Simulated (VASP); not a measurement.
# BaZnSiF (P1) in VASP: single point with r2SCAN

Aim: the single point of BaZnSiF with r2SCAN.

Everything below comes from runs of VASP 6.6.1. Logs are shortened: lines on timing, memory, paths and dates and some standing lists are left out, and cuts for length are marked.

## 1. The cell of the first run

The typed cell holds 8 atoms: a = 4.222 Å, b = 4.420 Å, c = 9.150 Å, α = 91.82°, β = 90.00°, γ = 89.98°.

## 2. Single point, r2SCAN

The input, POSCAR:

```
BaZnSiF
1.0
    4.2224996802      0.0013686014      0.0004790908
   -0.0002660324      4.4191250210     -0.0666823125
   -0.0002594233     -0.1518155231      9.1485285788
Ba F Zn Si
2 2 2 2
Direct
    0.7422892403      0.7316619593      0.3388252651
    0.2422112741      0.2481465085      0.6727270165
    0.2422487842      0.7374638859      0.5101498254
    0.7422508310      0.2423452287      0.5014021399
    0.2422393736      0.6690238287      1.0072852623
    0.7424147322      0.3107905467      0.0044744657
    0.2424459478      0.1722346422      0.1333689365
    0.7421998168      0.8075784000      0.8783900886
```

The input, INCAR.step1:

```
SYSTEM = BaZnSiF
ALGO = Normal
EDIFF = 1E-4
ENCUT = 520
GGA = PE
ISMEAR = 0
LASPH = .True.
LCHARG = .False.
LREAL = .False.
LWAVE = .True.
NBANDS = 43
NELM = 100
PREC = Accurate
SIGMA = 0.0433
```

The input, INCAR.step2:

```
SYSTEM = BaZnSiF
ALGO = Normal
EDIFF = 1E-6
ENCUT = 520
ISIF = 2
ISMEAR = 0
ISTART = 1
LASPH = .True.
LCHARG = .False.
LMIXTAU = .True.
LREAL = .False.
LWAVE = .False.
METAGGA = R2SCAN
NBANDS = 43
NELM = 100
PREC = Accurate
SIGMA = 0.0433
```

The input, KPOINTS:

```
Automatic mesh
0
Gamma
  5 5 2
  0.5 0 0
```

Potentials or basis: VASP PAW PBE potentials, release 64 (Ba_sv, F, Zn, Si).

On the command line:

```
$ cat potpaw_PBE.64/Ba_sv/POTCAR potpaw_PBE.64/F/POTCAR potpaw_PBE.64/Zn/POTCAR potpaw_PBE.64/Si/POTCAR > POTCAR
$ cp INCAR.step1 INCAR
$ mpirun -np 1 vasp_std > vasp.out
$ cp INCAR.step2 INCAR
$ mpirun -np 1 vasp_std > vasp.out
```

OUTCAR:

```text
SYSTEM = BaZnSiF
   EDIFF = 1E-6
   ENCUT = 520
   ISIF = 2
   ISMEAR = 0
   ISTART = 1
   LASPH = .True.
   LREAL = .False.
   METAGGA = R2SCAN
   NELM = 100
   PREC = Accurate

 ion  position               nearest neighbor table
   1  0.742  0.732  0.339-   3 2.63   3 2.63   4 2.66   4 2.66   7 3.47   7 3.47   6 3.53   5 3.70
                             5 3.70   7 3.72   7 3.72   2 4.31   2 4.31   2 4.33   2 4.33
   2  0.242  0.248  0.673-   4 2.63   4 2.63   3 2.66   3 2.66   8 3.47   8 3.47   5 3.53   6 3.70
                             6 3.70   8 3.72   8 3.72   1 4.31   1 4.31   1 4.33   1 4.33
   3  0.242  0.737  0.510-   1 2.63   1 2.63   2 2.66   2 2.66
   4  0.742  0.242  0.501-   2 2.63   2 2.63   1 2.66   1 2.66
   5  0.242  0.669  0.007-   7 2.47   8 2.50   8 2.50   7 2.51   6 2.64   6 2.64   2 3.53   1 3.70
                             1 3.70
   6  0.742  0.311  0.004-   8 2.47   7 2.50   7 2.50   8 2.51   5 2.64   5 2.64   1 3.53   2 3.70
                             2 3.70
   7  0.242  0.172  0.133-   5 2.47   6 2.50   6 2.50   5 2.51   1 3.47   1 3.47   1 3.72   1 3.72

   8  0.742  0.808  0.878-   6 2.47   5 2.50   5 2.50   6 2.51   2 3.47   2 3.47   2 3.72   2 3.72

  LATTYP: Found a triclinic cell.
 ALAT       =     4.4196281012
 B/A-ratio  =     2.3274750696
 C/A-ratio  =     0.9553971132
 COS(alpha) =     0.0000417397
 COS(beta)  =     0.0002621790
 COS(gamma) =     0.4578256162

  Lattice vectors:

 A1 = (   0.0002660324,  -4.4191250210,   0.0666823125)
 A2 = (   0.0000066091,  -4.5709405441,   9.2152108913)
 A3 = (  -4.2224996802,  -0.0013686014,  -0.0004790908)

Analysis of symmetry for initial positions (statically):
=====================================================================
 Subroutine PRICEL returns:
 Original cell was already a primitive cell.

 Routine SETGRP: Setting up the symmetry group for a
 triclinic supercell.

 Subroutine GETGRP returns: Found  1 space group operations
 (whereof  1 operations were pure point group operations)
 out of a pool of  2 trial point group operations.

The static configuration has the point symmetry C_1 .

Analysis of symmetry for dynamics (positions and initial velocities):
=====================================================================
 Subroutine PRICEL returns:
 Original cell was already a primitive cell.

 Routine SETGRP: Setting up the symmetry group for a
 triclinic supercell.

 Subroutine GETGRP returns: Found  1 space group operations
 (whereof  1 operations were pure point group operations)
 out of a pool of  2 trial point group operations.

The dynamic configuration has the point symmetry C_1 .

 Subroutine INISYM returns: Found  1 space group operations
 (whereof  1 operations are pure point group operations),
 and found     1 'primitive' translations

----------------------------------------------------------------------------------------

                                     Primitive cell

  volume of cell :     170.6666

  direct lattice vectors                    reciprocal lattice vectors
     4.222499680  0.001368601  0.000479091     0.236826537  0.000014362  0.000006954
    -0.000266032  4.419125021 -0.066682312    -0.000073790  0.226345813  0.003756100
    -0.000259423 -0.151815523  9.148528579    -0.000012940  0.001649801  0.109334573

  length of vectors
     4.222499929  4.419628101  9.149788149     0.236826538  0.226376988  0.109347020

  position of ions in fractional coordinates (direct lattice)
     0.742289240  0.731661959  0.338825265
     0.242211274  0.248146508  0.672727016
     0.242248784  0.737463886  0.510149825
     0.742250831  0.242345229  0.501402140
     0.242239374  0.669023829  0.007285262
     0.742414732  0.310790547  0.004474466
     0.242445948  0.172234642  0.133368936
     0.742199817  0.807578400  0.878390089

  ion indices of the primitive-cell ions
   primitive index   ion index
                 1           1
                 2           2
                 3           3
                 4           4
                 5           5
                 6           6
                 7           7
                 8           8

----------------------------------------------------------------------------------------

 KPOINTS: Automatic mesh

Automatic generation of k-mesh.
 Grid dimensions read from file:
 generate k-points for:    5    5    2

 Generating k-lattice:

  Cartesian coordinates                     Fractional coordinates (reciprocal lattice)
     0.047365307  0.000002872  0.000001391     0.200000000 -0.000000000 -0.000000000
    -0.000014758  0.045269163  0.000751220     0.000000000  0.200000000 -0.000000000
    -0.000006470  0.000824901  0.054667286     0.000000000  0.000000000  0.500000000

  Length of vectors
     0.047365308  0.045275398  0.054673510

  Shift w.r.t. Gamma in fractional coordinates (k-lattice)
     0.500000000  0.000000000  0.000000000

 Subroutine IBZKPT returns following result:
 ===========================================

 Found     26 irreducible k-points:

 Following reciprocal coordinates:
            Coordinates               Weight
  0.100000 -0.000000  0.000000      2.000000
  0.300000 -0.000000 -0.000000      2.000000
  0.500000 -0.000000  0.000000      1.000000
  0.100000  0.200000  0.000000      2.000000
  0.300000  0.200000  0.000000      2.000000
  0.500000  0.200000  0.000000      2.000000
[... 16 lines left out ...]
  0.300000  0.400000  0.500000      2.000000
  0.500000  0.400000  0.500000      2.000000
 [... further k-points ...]
   k-points           NKPTS =     26   k-points in BZ     NKDIM =     26   number of bands    NBANDS=     43
   number of dos      NEDOS =    301   number of ions     NIONS =      8
   total plane-waves  NPLWV =  80640
   dimension x,y,z NGX =    32 NGY =   36 NGZ =   70
   dimension x,y,z NGXF=    64 NGYF=   72 NGZF=  140
   ions per type =               2   2   2   2
   NGX,Y,Z   is equivalent  to a cutoff of  12.60, 13.54, 12.72 a.u.
   NGXF,Y,Z  is equivalent  to a cutoff of  25.20, 27.08, 25.44 a.u.
 SYSTEM =  BaZnSiF
   PREC   = accura    normal or accurate (medium, high low for compatibility)
   ISTART =      1    job   : 0-new  1-cont  2-samecut
   ICHARG =      0    charge: 1-file 2-atom 10-const
   ISPIN  =      1    spin polarized calculation?
   LNONCOLLINEAR =      F non collinear calculations
   LSORBIT =      F    spin-orbit coupling
   LASPH  =      T    aspherical Exc in radial PAW
   ENCUT  =  520.0 eV  38.22 Ry    6.18 a.u.   7.85  8.22 17.01*2*pi/ulx,y,z
   NELM   =    100;   NELMIN=  2; NELMDL=  0     # of ELM steps
   EDIFF  = 0.1E-05   stopping-criterion for ELM
   LREAL  =      F    real-space projection
   EDIFFG = 0.1E-04   stopping-criterion for IOM
   NSW    =      0    number of steps for IOM
   IBRION =     -1    ionic relax: 0-MD 1-quasi-New 2-CG
   NFREE  =      0    steps in history (QN), initial steepest desc. (CG)
   ISIF   =      2    stress and relaxation
   ISYM   =      2    0-nonsym 1-usesym 2-fastsym
   POTIM  = 0.5000    time-step for ionic-motion
   TEBEG  =    0.0;   TEEND  =   0.0 temperature during run
   PSTRESS=    0.0 pullay stress
   NELECT =      66.0000    total number of electrons
   NUPDOWN=      -1.0000    fix difference up-down
   EMIN   =  10.00;   EMAX   =-10.00  energy-range for DOS
   EFERMI =   0.00;   METHOD = LEGACY
   ISMEAR =     0;   SIGMA  =   0.04  broadening in eV -4-tet -1-fermi 0-gaus
   EFERMI_NEDOS =   21; number of points for ismear=-14 and -15
   IALGO  =     38    algorithm
   IMIX   =      4    mixing-type and parameters
     AMIX     =   0.40;   BMIX     =  1.00
     AMIX_MAG =   1.60;   BMIX_MAG =  1.00
  volume/ion in A,a.u.               =      21.33       143.96
  Fermi-wavevector in a.u.,A,eV,Ry     =   1.192724  2.253922 19.355524  1.422591
  Thomas-Fermi vector in A             =   2.328756
   LORBIT       =      0    0 simple, 1 ext, 2 COOP (PROOUT), +10 PAW based schemes
   METAGGA = R2SCAN    functional components
   LHFCALC =     F    Hartree Fock is set to
   AEXX    =    0.0000 exact exchange contribution
   IVDW    =     0    specifies the selected vdW correction
   LEPSILON=     F    determine dielectric tensor
   LRPA    =     F    only Hartree local field effects (RPA)
 non-spin polarized calculation
 Gauss-broadening in eV      SIGMA  =   0.04
  energy-cutoff  :      520.00
  volume of cell :      170.67
 maximum number of plane-waves:      4620
   NGX = 15   NGY = 17   NGZ = 35

 number of electron      66.0000001 magnetization

 Free energy of the ion-electron system (eV)
  ---------------------------------------------------
  ext. energy  EPLUGINS =         0.00000000
  ---------------------------------------------------
  free energy    TOTEN  =      -107.77216882 eV

  energy without entropy =     -107.77009632  energy(sigma->0) =     -107.77113257

 E-fermi :   3.3030     XC(G=0): -10.0865

 val. band max:        3.3024482224   @ k =  -0.3000   0.4000   0.0000
 cond. band min:       3.7571744274   @ k =   0.5000  -0.0000   0.0000
 fundamental gap:      0.4547262050
 Fermi energy:         3.3030089541

 k-point     1 :       0.1000   -0.0000    0.0000
  band No.  band energies     occupation
      1     -25.4180      2.00000
      2     -25.2010      2.00000
      3     -22.0523      2.00000
      4     -22.0491      2.00000
      5     -10.1524      2.00000
      6     -10.1428      2.00000
[... 35 lines left out ...]
     42       8.2858      0.00000
     43       8.7334      0.00000

 k-point     2 :       0.3000   -0.0000   -0.0000
  band No.  band energies     occupation
      1     -25.3345      2.00000
      2     -25.1970      2.00000
      3     -22.1048      2.00000
      4     -22.0984      2.00000
      5     -10.2809      2.00000
      6     -10.1967      2.00000
[... 35 lines left out ...]
     42       8.1284      0.00000
     43       8.5443      0.00000

 k-point     3 :       0.5000   -0.0000    0.0000
  band No.  band energies     occupation
      1     -25.2389      2.00000
      2     -25.2370      2.00000
      3     -22.1341      2.00000
      4     -22.1340      2.00000
      5     -10.2623      2.00000
      6     -10.2609      2.00000
[... 919 lines left out ...]
      6     -10.2227      2.00000
[... 35 lines left out ...]
     42       8.8051      0.00000
     43       9.1326      0.00000

 k-point    24 :       0.5000    0.4000    0.5000
  band No.  band energies     occupation
      1     -25.1845      2.00000
      2     -25.1826      2.00000
      3     -22.2072      2.00000
      4     -22.2069      2.00000
      5     -10.3025      2.00000
      6     -10.3021      2.00000
[... 35 lines left out ...]
     42       8.8475      0.00000
     43      10.0625      0.00000

 [... further k-points ...]
[... 5 lines left out ...]
  --------------------------------------------------------------------------------------
  -------------------------------------------------------------------------------------
  Total        0.7127675      0.7037724      0.6706833     -0.0052007     -0.0383510      0.0007318
  in kB        6.6912932      6.6068491      6.2962168     -0.0488231     -0.3600305      0.0068700
  external PRESSURE =       6.5314530 kB  Pullay stress =       0.0000000 kB

 VOLUME and BASIS-vectors are now :
 -----------------------------------------------------------------------------
  energy-cutoff  :      520.00
  volume of cell :      170.67
      direct lattice vectors                 reciprocal lattice vectors
     4.222499680  0.001368601  0.000479091     0.236826537  0.000014362  0.000006954
    -0.000266032  4.419125021 -0.066682312    -0.000073790  0.226345813  0.003756100
    -0.000259423 -0.151815523  9.148528579    -0.000012940  0.001649801  0.109334573

 POSITION                                       TOTAL-FORCE (eV/Angst)
 -----------------------------------------------------------------------------------
      3.13403      3.18288      3.05132         0.000631     -0.015509     -0.119023
      1.02250      0.99479      6.13803         0.000777      0.011856      0.118945
      1.02257      3.18183      4.61806         0.000375     -0.003054      0.018077
      3.13396      0.99585      4.57129         0.000343     -0.000914     -0.017560
      1.02268      2.95573      0.02215         0.000016      0.020869      0.007047
      3.13476      1.37376      0.02057        -0.002098     -0.010374     -0.002610
      1.02365      0.74121      1.20876        -0.000058      0.010568     -0.014894
      3.13350      3.43645      7.98248         0.000013     -0.013443      0.010017
 -----------------------------------------------------------------------------------
    total drift:                               -0.002468      0.014808      0.010573

  FREE ENERGIE OF THE ION-ELECTRON SYSTEM (eV)
  ---------------------------------------------------
  free  energy   TOTEN  =      -107.7721688166 eV

  energy  without entropy=     -107.7700963171  energy(sigma->0) =     -107.77113257
```

Run time: 8.2 min. Hardware: 1 thread of Intel Xeon Platinum 8488C (Sapphire Rapids), shared host; peak memory 0.41 GiB.

Results:

* Free energy: -107.7722 eV
* Pressure: 0.7 GPa
* Largest force: 0.120 eV/Å
* Band gap on the k mesh: zero (band 33 reaches 4.18 eV, above the bottom of band 34 at 2.26 eV)

Forces on the atoms (eV/Å):
```
Ba   0.001 -0.016 -0.119
Ba   0.001  0.012  0.119
F    0.000 -0.003  0.018
F    0.000 -0.001 -0.018
Zn   0.000  0.021  0.007
Zn  -0.002 -0.010 -0.003
Si   0.000  0.011 -0.015
Si   0.000 -0.013  0.010
```

Caveat: the PAW data sets were made with another functional, which shifts forces and pressure a little; spin-orbit coupling is left out, which moves the levels of the heavy elements.
